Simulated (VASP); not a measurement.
# KNiBr3 (Pm-3m) in VASP: single point with PBE

Aim: the single point of KNiBr3 with PBE.

All numbers are computed with VASP 6.6.1; they aren't measurements. Logs are shortened: lines on timing, memory, paths and dates and some standing lists are left out, and cuts for length are marked.

### 1 The cell of the first run

It takes space group Pm-3m (No. 221, cubic). Conventional cell: a = 4.935 Å, b = 4.935 Å, c = 4.935 Å, α = 90.00°, β = 90.00°, γ = 90.00°. Within 3.3 Å of Ni (site symmetry m-3m) lie 6 Br at 2.47 Å. Within 4.6 Å of K (site symmetry m-3m) lie 12 Br at 3.49 Å and 8 Ni at 4.27 Å. Br (site symmetry 4/mmm) has 2 Ni at 2.47 Å within 3.3 Å.

### 2 Single point, PBE

The input, INCAR:

```
SYSTEM = KNiBr3
ALGO = Normal ; EDIFF = 1E-6
ENCUT = 600 ; GGA = PE
GGA_COMPAT = .False. ; ISIF = 2
ISMEAR = -1 ; LASPH = .True.
LCHARG = .True. ; LELF = .True.
LREAL = .False. ; LVHAR = .True.
LWAVE = .False. ; NBANDS = 28
NELM = 120 ; PREC = Accurate
SIGMA = 0.1
```

The input, KPOINTS:

```
k-points
0
Gamma
  7 7 7
  0 0 0
```

The input, POSCAR:

```
KNiBr3
1.0
    4.9352420000      0.0000000000      0.0000000000
    0.0000000000      4.9352420000      0.0000000000
    0.0000000000      0.0000000000      4.9352420000
Ni K Br
1 1 3
Direct
    0.0000000000      0.0000000000      0.0000000000
    0.5000000000      0.5000000000      0.5000000000
    0.5000000000      0.0000000000      0.0000000000
    0.0000000000      0.5000000000      0.0000000000
    0.0000000000      0.0000000000      0.5000000000
```

Potentials or basis: VASP PAW PBE potentials, release 64 (Ni, K_sv, Br).

Launch:

```console
cat potpaw_PBE.64/Ni/POTCAR potpaw_PBE.64/K_sv/POTCAR potpaw_PBE.64/Br/POTCAR > POTCAR
mpirun -np 1 vasp_std > vasp.out
```

OUTCAR:

```text
SYSTEM = KNiBr3
   EDIFF = 1E-6
   ENCUT = 600
   GGA = PE
   ISIF = 2
   ISMEAR = -1
   LASPH = .True.
   LREAL = .False.
   NELM = 120
   PREC = Accurate

 ion  position               nearest neighbor table
   1  0.000  0.000  0.000-   3 2.47   4 2.47   5 2.47   5 2.47   4 2.47   3 2.47
   2  0.500  0.500  0.500-
   3  0.500  0.000  0.000-   1 2.47   1 2.47
   4  0.000  0.500  0.000-   1 2.47   1 2.47
   5  0.000  0.000  0.500-   1 2.47   1 2.47

  LATTYP: Found a simple cubic cell.
 ALAT       =     4.9352420000

  Lattice vectors:

 A1 = (   4.9352420000,   0.0000000000,   0.0000000000)
 A2 = (   0.0000000000,   4.9352420000,   0.0000000000)
 A3 = (   0.0000000000,   0.0000000000,   4.9352420000)

Analysis of symmetry for initial positions (statically):
=====================================================================
 Subroutine PRICEL returns:
 Original cell was already a primitive cell.

 Routine SETGRP: Setting up the symmetry group for a
 simple cubic supercell.

 Subroutine GETGRP returns: Found 48 space group operations
 (whereof 48 operations were pure point group operations)
 out of a pool of 48 trial point group operations.

The static configuration has the point symmetry O_h .

Analysis of symmetry for dynamics (positions and initial velocities):
=====================================================================
 Subroutine PRICEL returns:
 Original cell was already a primitive cell.

 Routine SETGRP: Setting up the symmetry group for a
 simple cubic supercell.

 Subroutine GETGRP returns: Found 48 space group operations
 (whereof 48 operations were pure point group operations)
 out of a pool of 48 trial point group operations.

The dynamic configuration has the point symmetry O_h .

 Subroutine INISYM returns: Found 48 space group operations
 (whereof 48 operations are pure point group operations),
 and found     1 'primitive' translations

----------------------------------------------------------------------------------------

                                     Primitive cell

  volume of cell :     120.2058

  direct lattice vectors                    reciprocal lattice vectors
     4.935242000  0.000000000  0.000000000     0.202624309  0.000000000  0.000000000
     0.000000000  4.935242000  0.000000000     0.000000000  0.202624309  0.000000000
     0.000000000  0.000000000  4.935242000     0.000000000  0.000000000  0.202624309

  length of vectors
     4.935242000  4.935242000  4.935242000     0.202624309  0.202624309  0.202624309

  position of ions in fractional coordinates (direct lattice)
     0.000000000  0.000000000  0.000000000
     0.500000000  0.500000000  0.500000000
     0.500000000  0.000000000  0.000000000
     0.000000000  0.500000000  0.000000000
     0.000000000  0.000000000  0.500000000

  ion indices of the primitive-cell ions
   primitive index   ion index
                 1           1
                 2           2
                 3           3
                 4           4
                 5           5

----------------------------------------------------------------------------------------

 KPOINTS: k-points

Automatic generation of k-mesh.
 Grid dimensions read from file:
 generate k-points for:    7    7    7

 Generating k-lattice:

  Cartesian coordinates                     Fractional coordinates (reciprocal lattice)
     0.028946330  0.000000000  0.000000000     0.142857143  0.000000000  0.000000000
     0.000000000  0.028946330  0.000000000     0.000000000  0.142857143  0.000000000
     0.000000000  0.000000000  0.028946330     0.000000000  0.000000000  0.142857143

  Length of vectors
     0.028946330  0.028946330  0.028946330

  Shift w.r.t. Gamma in fractional coordinates (k-lattice)
     0.000000000  0.000000000  0.000000000

 Subroutine IBZKPT returns following result:
 ===========================================

 Found     20 irreducible k-points:

 Following reciprocal coordinates:
            Coordinates               Weight
  0.000000  0.000000  0.000000      1.000000
  0.142857  0.000000  0.000000      6.000000
  0.285714  0.000000  0.000000      6.000000
  0.428571  0.000000  0.000000      6.000000
  0.142857  0.142857  0.000000     12.000000
  0.285714  0.142857  0.000000     24.000000
[... 12 lines left out ...]
  0.428571  0.428571  0.285714     24.000000
  0.428571  0.428571  0.428571      8.000000
   k-points           NKPTS =     20   k-points in BZ     NKDIM =     20   number of bands    NBANDS=     28
   number of dos      NEDOS =    301   number of ions     NIONS =      5
   total plane-waves  NPLWV =  64000
   dimension x,y,z NGX =    40 NGY =   40 NGZ =   40
   dimension x,y,z NGXF=    80 NGYF=   80 NGZF=   80
   ions per type =               1   1   3
   NGX,Y,Z   is equivalent  to a cutoff of  13.47, 13.47, 13.47 a.u.
   NGXF,Y,Z  is equivalent  to a cutoff of  26.95, 26.95, 26.95 a.u.
 SYSTEM =  KNiBr3
   PREC   = accura    normal or accurate (medium, high low for compatibility)
   ISTART =      0    job   : 0-new  1-cont  2-samecut
   ICHARG =      2    charge: 1-file 2-atom 10-const
   ISPIN  =      1    spin polarized calculation?
   LNONCOLLINEAR =      F non collinear calculations
   LSORBIT =      F    spin-orbit coupling
   LASPH  =      T    aspherical Exc in radial PAW
   ENCUT  =  600.0 eV  44.10 Ry    6.64 a.u.   9.86  9.86  9.86*2*pi/ulx,y,z
   NELM   =    120;   NELMIN=  2; NELMDL= -5     # of ELM steps
   EDIFF  = 0.1E-05   stopping-criterion for ELM
   LREAL  =      F    real-space projection
   EDIFFG = 0.1E-04   stopping-criterion for IOM
   NSW    =      0    number of steps for IOM
   IBRION =     -1    ionic relax: 0-MD 1-quasi-New 2-CG
   NFREE  =      0    steps in history (QN), initial steepest desc. (CG)
   ISIF   =      2    stress and relaxation
   ISYM   =      2    0-nonsym 1-usesym 2-fastsym
   POTIM  = 0.5000    time-step for ionic-motion
   TEBEG  =    0.0;   TEEND  =   0.0 temperature during run
   PSTRESS=    0.0 pullay stress
   NELECT =      40.0000    total number of electrons
   NUPDOWN=      -1.0000    fix difference up-down
   EMIN   =  10.00;   EMAX   =-10.00  energy-range for DOS
   EFERMI =   0.00;   METHOD = LEGACY
   ISMEAR =    -1;   SIGMA  =   0.10  broadening in eV -4-tet -1-fermi 0-gaus
   EFERMI_NEDOS =   21; number of points for ismear=-14 and -15
   IALGO  =     38    algorithm
   IMIX   =      4    mixing-type and parameters
     AMIX     =   0.40;   BMIX     =  1.00
     AMIX_MAG =   1.60;   BMIX_MAG =  1.00
  volume/ion in A,a.u.               =      24.04       162.24
  Fermi-wavevector in a.u.,A,eV,Ry     =   1.134453  2.143805 17.510464  1.286983
  Thomas-Fermi vector in A             =   2.271157
   LORBIT       =      0    0 simple, 1 ext, 2 COOP (PROOUT), +10 PAW based schemes
   GGA     = PE    functional components
   LHFCALC =     F    Hartree Fock is set to
   AEXX    =    0.0000 exact exchange contribution
   IVDW    =     0    specifies the selected vdW correction
   LEPSILON=     F    determine dielectric tensor
   LRPA    =     F    only Hartree local field effects (RPA)
 non-spin polarized calculation
  energy-cutoff  :      600.00
  volume of cell :      120.21
 maximum number of plane-waves:      4024
 NGX is ok and might be reduce to    40

 number of electron      39.9999991 magnetization

 Free energy of the ion-electron system (eV)
  ---------------------------------------------------
  ext. energy  EPLUGINS =         0.00000000
  ---------------------------------------------------
  free energy    TOTEN  =       -15.58048983 eV

  energy without entropy =      -15.52434300  energy(sigma->0) =      -15.55241641

 E-fermi :   2.3090     XC(G=0):  -9.1764

 val. band max:        2.2765657964   @ k =   0.2857   0.1429   0.0000
 cond. band min:       2.3697733534   @ k =   0.4286   0.1429   0.0000
 fundamental gap:      0.0932075570
 Fermi energy:         2.3090162847

 k-point     1 :       0.0000    0.0000    0.0000
  band No.  band energies     occupation
      1     -26.9007      2.00000
      2     -13.0748      2.00000
      3     -11.8464      2.00000
      4     -11.8464      2.00000
      5     -10.4048      2.00000
      6     -10.4048      2.00000
[... 20 lines left out ...]
     27       8.7218      0.00000
     28       8.7218      0.00000

 k-point     2 :       0.1429    0.0000    0.0000
  band No.  band energies     occupation
      1     -26.9005      2.00000
      2     -13.0316      2.00000
      3     -11.9046      2.00000
      4     -11.8437      2.00000
      5     -10.4033      2.00000
      6     -10.4033      2.00000
[... 20 lines left out ...]
     27       8.9631      0.00000
     28       8.9631      0.00000

 k-point     3 :       0.2857    0.0000    0.0000
  band No.  band energies     occupation
      1     -26.9001      2.00000
      2     -12.9175      2.00000
      3     -12.0484      2.00000
      4     -11.8375      2.00000
      5     -10.4001      2.00000
      6     -10.4001      2.00000
[... 20 lines left out ...]
     27       9.6430      0.00000
     28       9.6430      0.00000

 k-point     4 :       0.4286    0.0000    0.0000
  band No.  band energies     occupation
      1     -26.8997      2.00000
      2     -12.7931      2.00000
      3     -12.1933      2.00000
      4     -11.8326      2.00000
      5     -10.3976      2.00000
      6     -10.3976      2.00000
[... 454 lines left out ...]
     27      10.0728      0.00000
     28      10.3206      0.00000

 k-point    19 :       0.4286    0.4286    0.2857
  band No.  band energies     occupation
      1     -26.8984      2.00000
      2     -12.3278      2.00000
      3     -12.1867      2.00000
      4     -12.1339      2.00000
      5     -10.4183      2.00000
      6     -10.4021      2.00000
[... 20 lines left out ...]
     27      10.2158      0.00000
     28      10.4411      0.00000

 k-point    20 :       0.4286    0.4286    0.4286
  band No.  band energies     occupation
      1     -26.8981      2.00000
      2     -12.2398      2.00000
      3     -12.1649      2.00000
      4     -12.1649      2.00000
      5     -10.4268      2.00000
      6     -10.4268      2.00000
[... 20 lines left out ...]
     27      10.3829      0.00000
     28      10.3829      0.00000

------------------------ aborting loop because EDIFF is reached ----------------------------------------

  FORCE on cell =-STRESS in cart. coord.  units (eV):
  Direction    XX          YY          ZZ          XY          YZ          ZX
  --------------------------------------------------------------------------------------
  -------------------------------------------------------------------------------------
  Total        2.7585603      2.7585603      2.7585603      0.0000000      0.0000000      0.0000000
  in kB       36.7678056     36.7678056     36.7678056      0.0000000      0.0000000      0.0000000
  external PRESSURE =      36.7678056 kB  Pullay stress =       0.0000000 kB

 VOLUME and BASIS-vectors are now :
 -----------------------------------------------------------------------------
  energy-cutoff  :      600.00
  volume of cell :      120.21
      direct lattice vectors                 reciprocal lattice vectors
     4.935242000  0.000000000  0.000000000     0.202624309  0.000000000  0.000000000
     0.000000000  4.935242000  0.000000000     0.000000000  0.202624309  0.000000000
     0.000000000  0.000000000  4.935242000     0.000000000  0.000000000  0.202624309

 POSITION                                       TOTAL-FORCE (eV/Angst)
 -----------------------------------------------------------------------------------
      0.00000      0.00000      0.00000         0.000000      0.000000      0.000000
      2.46762      2.46762      2.46762         0.000000      0.000000      0.000000
      2.46762      0.00000      0.00000         0.000000      0.000000      0.000000
      0.00000      2.46762      0.00000         0.000000      0.000000      0.000000
      0.00000      0.00000      2.46762         0.000000      0.000000      0.000000
 -----------------------------------------------------------------------------------
    total drift:                                0.000000      0.000000     -0.000000

  FREE ENERGIE OF THE ION-ELECTRON SYSTEM (eV)
  ---------------------------------------------------
  free  energy   TOTEN  =       -15.5804898279 eV

  energy  without entropy=      -15.5243429956  energy(sigma->0) =      -15.55241641
```

It took 2.1 min on 1 thread of Intel Xeon 8481C, shared host; peak memory 0.29 GiB.

What came out:

```
Free energy            : -15.5805 eV
Pressure               : 3.7 GPa
Band gap on the k mesh : zero (bands 20 and 21 overlap by 2.56 eV)
```

Caveat: the cell stands under pressure; the run has no spin polarisation; semilocal functionals often make such compounds metallic where correlation or magnetic order opens a gap, which also shifts bond lengths.

The gap in the log of VASP goes by the Fermi energy; the results here count the filled bands.